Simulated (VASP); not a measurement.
# Al5InAs6 (P31m) in VASP: relaxation of cell and atoms with PBE

Aim: the relaxation of cell and atoms of Al5InAs6 with PBE.

Everything below comes from runs of VASP 6.6.1. Logs are shortened: lines on timing, memory, paths and dates and some standing lists are left out, and cuts for length are marked.

### Step 1. The cell of the first run

It takes space group P31m (No. 157, trigonal). The conventional cell has a = 7.094 Å, b = 7.094 Å, c = 6.733 Å, α = 90.00°, β = 90.00°, γ = 120.00°. Al (site symmetry 3) has 4 As at 2.51 to 2.52 Å within 3.3 Å. Al (site symmetry m) has 4 As at 2.51 to 2.52 Å within 3.3 Å. In (site symmetry 3m) has 4 As at 2.51 to 2.52 Å within 3.3 Å. Within 3.3 Å of As (site symmetry 3) lie 4 Al at 2.51 to 2.52 Å. As (site symmetry 3m) has 3 Al at 2.51 Å and 1 In at 2.52 Å within 3.3 Å. Within 3.3 Å of As (site symmetry m) lie 3 Al at 2.51 to 2.52 Å and 1 In at 2.51 Å.

### Step 2. Relaxation of cell and atoms, PBE

INCAR reads:

```
SYSTEM = Al5InAs6
PREC = Accurate
ENCUT = 500
EDIFF = 1E-7
ISMEAR = 0
SIGMA = 0.1
LREAL = .False.
LASPH = .True.
NELM = 120
ALGO = Normal
ISIF = 3
LWAVE = .False.
LCHARG = .False.
GGA = PE
IBRION = 2
NSW = 80
EDIFFG = -0.015
GGA_COMPAT = .False.
NELMIN = 4
```

KPOINTS reads:

```
Automatic mesh
0
Gamma
  6 6 6
  0 0 0
```

POSCAR reads:

```
Al5InAs6
1.0
    0.0000000000      0.0000000000      6.7327785151
    0.0000000000      7.0939474191      0.0000000000
   -6.1435386781     -3.5469737096      0.0000000000
Al In As
5 1 6
Direct
    0.5005120534      0.3333333333      0.3333333333
    0.5005120534      1.0000000000      0.6666666667
    0.0005120534      0.6666666667      0.6666666667
    0.0005120534      0.3333333333      0.0000000000
    0.0005120534      1.0000000000      0.3333333333
    0.5005120534      0.6666666667      1.0000000000
    0.8749879466      0.3333333333      0.3333333333
    0.8749879466      1.0000000000      0.6666666667
    0.8749879466      0.6666666667      1.0000000000
    0.3749879466      0.6666666667      0.6666666667
    0.3749879466      0.3333333333      0.0000000000
    0.3749879466      1.0000000000      0.3333333333
```

Potentials or basis: VASP PAW PBE potentials, release 64 (Al, In_d, As).

The run is started by

```
$ cat potpaw_PBE.64/Al/POTCAR potpaw_PBE.64/In_d/POTCAR potpaw_PBE.64/As/POTCAR > POTCAR
$ mpirun -np 1 vasp_std > vasp.out
```

OUTCAR:

```text
SYSTEM = Al5InAs6
   PREC = Accurate
   ENCUT = 500
   EDIFF = 1E-7
   ISMEAR = 0
   LREAL = .False.
   LASPH = .True.
   NELM = 120
   ISIF = 3
   GGA = PE
   IBRION = 2
   NSW = 80
   EDIFFG = -0.015
   NELMIN = 4

 ion  position               nearest neighbor table
   1  0.501  0.333  0.333-  12 2.51  11 2.51  10 2.51   7 2.52
   2  0.501  0.000  0.667-  10 2.51  11 2.51  12 2.51   8 2.52
   3  0.001  0.667  0.667-   8 2.51   9 2.51   7 2.51  10 2.52
   4  0.001  0.333  0.000-   8 2.51   7 2.51   9 2.51  11 2.52
   5  0.001  0.000  0.333-   7 2.51   9 2.51   8 2.51  12 2.52
   6  0.501  0.667  0.000-  12 2.51  10 2.51  11 2.51   9 2.52
   7  0.875  0.333  0.333-   5 2.51   4 2.51   3 2.51   1 2.52
   8  0.875  0.000  0.667-   3 2.51   4 2.51   5 2.51   2 2.52
   9  0.875  0.667  0.000-   5 2.51   3 2.51   4 2.51   6 2.52
  10  0.375  0.667  0.667-   2 2.51   6 2.51   1 2.51   3 2.52
  11  0.375  0.333  0.000-   2 2.51   1 2.51   6 2.51   4 2.52
  12  0.375  0.000  0.333-   1 2.51   6 2.51   2 2.51   5 2.52

  LATTYP: Found a hexagonal cell.
 ALAT       =     7.0939474191
 C/A-ratio  =     0.9490877388

  Lattice vectors:

 A1 = (   0.0000000000,   7.0939474191,   0.0000000000)
 A2 = (  -6.1435386781,  -3.5469737096,   0.0000000000)
 A3 = (   0.0000000000,   0.0000000000,   6.7327785151)

Analysis of symmetry for initial positions (statically):
=====================================================================
 Subroutine PRICEL returns:
 Original cell was already a primitive cell.

 Routine SETGRP: Setting up the symmetry group for a
 hexagonal supercell.

 Subroutine GETGRP returns: Found  6 space group operations
 (whereof  2 operations were pure point group operations)
 out of a pool of 24 trial point group operations.

The static configuration has the point symmetry C_1h.
 The point group associated with its full space group is C_3v.

Analysis of symmetry for dynamics (positions and initial velocities):
=====================================================================
 Subroutine PRICEL returns:
 Original cell was already a primitive cell.

 Routine SETGRP: Setting up the symmetry group for a
 hexagonal supercell.

 Subroutine GETGRP returns: Found  6 space group operations
 (whereof  2 operations were pure point group operations)
 out of a pool of 24 trial point group operations.

The dynamic configuration has the point symmetry C_1h.
 The point group associated with its full space group is C_3v.

 Subroutine INISYM returns: Found  6 space group operations
[... 139 lines left out ...]
  Fermi-wavevector in a.u.,A,eV,Ry     =   0.953639  1.802116 12.373502  0.909427
  Thomas-Fermi vector in A             =   2.082312
   LORBIT       =      0    0 simple, 1 ext, 2 COOP (PROOUT), +10 PAW based schemes
   GGA     = PE    functional components
   LHFCALC =     F    Hartree Fock is set to
   AEXX    =    0.0000 exact exchange contribution
   IVDW    =     0    specifies the selected vdW correction
   LEPSILON=     F    determine dielectric tensor
   LRPA    =     F    only Hartree local field effects (RPA)
 conjugate gradient relaxation of ions
 non-spin polarized calculation
 Gauss-broadening in eV      SIGMA  =   0.10
  energy-cutoff  :      500.00
  volume of cell :      293.43
 maximum number of plane-waves:      7491
 NGX is ok and might be reduce to    50

--------------------------------------- Ionic step        1  -------------------------------------------

 number of electron      57.9999995 magnetization

 Free energy of the ion-electron system (eV)
  ---------------------------------------------------
  ext. energy  EPLUGINS =         0.00000000
  ---------------------------------------------------
  free energy    TOTEN  =       -54.15856114 eV

  energy without entropy =      -54.15856114  energy(sigma->0) =      -54.15856114

------------------------ aborting loop because EDIFF is reached ----------------------------------------

  FORCE on cell =-STRESS in cart. coord.  units (eV):
  Direction    XX          YY          ZZ          XY          YZ          ZX
  --------------------------------------------------------------------------------------
  -------------------------------------------------------------------------------------
  Total        0.7790801      0.7790801      0.7852752      0.0000000      0.0000000      0.0000000
  in kB        4.2539444      4.2539444      4.2877708      0.0000000      0.0000000      0.0000000
  external PRESSURE =       4.2652198 kB  Pullay stress =       0.0000000 kB
[... 119 lines left out ...]
  FREE ENERGIE OF THE ION-ELECTRON SYSTEM (eV)
  ---------------------------------------------------
  free  energy   TOTEN  =       -54.5090723041 eV

  energy  without entropy=      -54.5090723041  energy(sigma->0) =      -54.50907230

[... ionic steps 4 to 11 ...]

--------------------------------------- Ionic step       12  -------------------------------------------

 number of electron      58.0000001 magnetization

------------------------ aborting loop because EDIFF is reached ----------------------------------------
[... 87 lines left out ...]
--------------------------------------- Ionic step       14  -------------------------------------------

 number of electron      58.0000002 magnetization

 Free energy of the ion-electron system (eV)
  ---------------------------------------------------
  ext. energy  EPLUGINS =         0.00000000
  ---------------------------------------------------
  free energy    TOTEN  =       -54.54904909 eV

  energy without entropy =      -54.54904909  energy(sigma->0) =      -54.54904909

 E-fermi :   4.2060     XC(G=0):  -8.9024

 val. band max:        3.7667738636   @ k =   0.0000   0.0000   0.0000
 cond. band min:       5.1024484731   @ k =   0.0000   0.0000   0.0000
 fundamental gap:      1.3356746094
 Fermi energy:         4.2060226049

 k-point     1 :       0.0000    0.0000    0.0000
  band No.  band energies     occupation
      1     -10.3753      2.00000
      2     -10.3753      2.00000
      3     -10.3743      2.00000
      4     -10.2600      2.00000
      5     -10.2600      2.00000
      6      -7.9744      2.00000
[... 925 lines left out ...]
     35       6.9512      0.00000
     36       7.6436      0.00000

 [... further k-points ...]

------------------------ aborting loop because EDIFF is reached ----------------------------------------

  FORCE on cell =-STRESS in cart. coord.  units (eV):
  Direction    XX          YY          ZZ          XY          YZ          ZX
  --------------------------------------------------------------------------------------
  -------------------------------------------------------------------------------------
  Total       -0.0103470     -0.0103470      0.0188405     -0.0000000      0.0000000     -0.0000000
  in kB       -0.0565758     -0.0565758      0.1030174     -0.0000000      0.0000000     -0.0000000
  external PRESSURE =      -0.0033781 kB  Pullay stress =       0.0000000 kB
[... 27 lines left out ...]
  FREE ENERGIE OF THE ION-ELECTRON SYSTEM (eV)
  ---------------------------------------------------
  free  energy   TOTEN  =       -54.5490490865 eV

  energy  without entropy=      -54.5490490865  energy(sigma->0) =      -54.54904909

 reached required accuracy - stopping structural energy minimisation
```

OSZICAR:

```text
N       E                     dE             d eps       ncg     rms          rms(c)
DAV:   1     0.317854418341E+03    0.31785E+03   -0.22214E+04  2448   0.135E+03
DAV:   2    -0.175527689934E+02   -0.33541E+03   -0.32470E+03  2848   0.269E+02
DAV:   3    -0.541624715322E+02   -0.36610E+02   -0.36087E+02  3024   0.938E+01
[... 129 lines left out ...]
       N       E                     dE             d eps       ncg     rms          rms(c)
DAV:   1    -0.545489963557E+02    0.33261E-04   -0.21718E-02  2552   0.526E-01    0.317E-02
DAV:   2    -0.545490504063E+02   -0.54051E-04   -0.57383E-04  3408   0.121E-01    0.118E-02
DAV:   3    -0.545490494243E+02    0.98207E-06   -0.93767E-06  3636   0.217E-02    0.102E-02
DAV:   4    -0.545490490698E+02    0.35452E-06   -0.13660E-06  3600   0.783E-03    0.451E-03
DAV:   5    -0.545490490865E+02   -0.16757E-07   -0.33822E-07  2432   0.428E-03
  14 F= -.54549049E+02 E0= -.54549049E+02  d E =-.176129E-03
```

Run time: 64 min. Hardware: 1 thread of Intel Xeon Platinum 8275CL at 3.00GHz (Skylake/Cascade Lake), shared host; peak memory 0.59 GiB.

What came out:

```yaml
Free_energy: -54.5490 eV
Relaxed_volume: 24.42 Å³/atom
Relaxed_cell: a = 6.731 Å, b = 7.090 Å, c = 7.090 Å, α = 120.00°, β = 90.00°, γ = 90.00°
Space_group_after_relaxing_to_0.1_Å: P31m (No. 157)
Energy_gained_by_relaxing: 32.5 meV/atom
Ionic_steps: 14
Pressure_after_relaxing: 0.0 GPa
Largest_force_after_relaxing: 0.012 eV/Å
Band_gap_on_the_k_mesh: 1.34 eV
```

Forces on the atoms (eV/Å):
```
Al   0.000  0.000 -0.009
Al   0.000  0.000 -0.009
Al   0.001  0.001 -0.003
Al   0.000 -0.001 -0.003
Al  -0.001  0.001 -0.003
In   0.000  0.000  0.012
As   0.000  0.000  0.012
As   0.000  0.000  0.012
As   0.000  0.000 -0.003
As  -0.001  0.000 -0.002
As   0.000  0.001 -0.002
As   0.001  0.000 -0.002
```

Step by step:
| step | energy change (eV) | largest force (eV/Å) | pressure (GPa) | volume (Å³) |
| --- | --- | --- | --- | --- |
| 1 | 0.0000 | 1.4750 | 0.43 | 293.43 |
| 2 | -0.2877 | 0.6275 | -0.52 | 296.20 |
| 3 | -0.3505 | 0.2465 | -1.09 | 298.46 |
| 4 | -0.3790 | 0.1706 | 0.57 | 290.53 |
| 5 | -0.3809 | 0.1863 | 0.22 | 292.07 |
| 6 | -0.3884 | 0.0853 | 0.10 | 292.56 |
| 7 | -0.3899 | 0.0476 | 0.03 | 292.88 |
| 8 | -0.3902 | 0.0210 | -0.02 | 293.12 |
| 9 | -0.3902 | 0.0237 | -0.04 | 293.19 |
| 10 | -0.3903 | 0.0185 | 0.01 | 292.99 |
| 11 | -0.3903 | 0.0187 | 0.01 | 292.97 |
| 12 | -0.3904 | 0.0157 | 0.01 | 292.99 |
| 13 | -0.3905 | 0.0206 | 0.00 | 293.03 |
| 14 | -0.3905 | 0.0123 | 0.00 | 293.02 |

Final structure:
```
CELL_PARAMETERS angstrom
0.00000 0.00000 6.73071
0.00000 7.09007 0.00000
-6.14018 -3.54504 0.00000
ATOMIC_POSITIONS crystal
Al 0.50079 0.33333 0.33333
Al 0.50079 0.00000 0.66667
Al 0.00013 0.66667 0.66173
Al 0.00013 0.32840 0.00000
Al 0.00013 0.00493 0.33827
In 0.50135 0.66667 0.00000
As 0.87147 0.33333 0.33333
As 0.87147 0.00000 0.66667
As 0.89798 0.66667 0.00000
As 0.36959 0.66667 0.64734
As 0.36959 0.31401 0.00000
As 0.36959 0.01932 0.35266
```

Caveat: spin-orbit coupling is left out, which moves the levels of the heavy elements. A k mesh can miss the band edges.
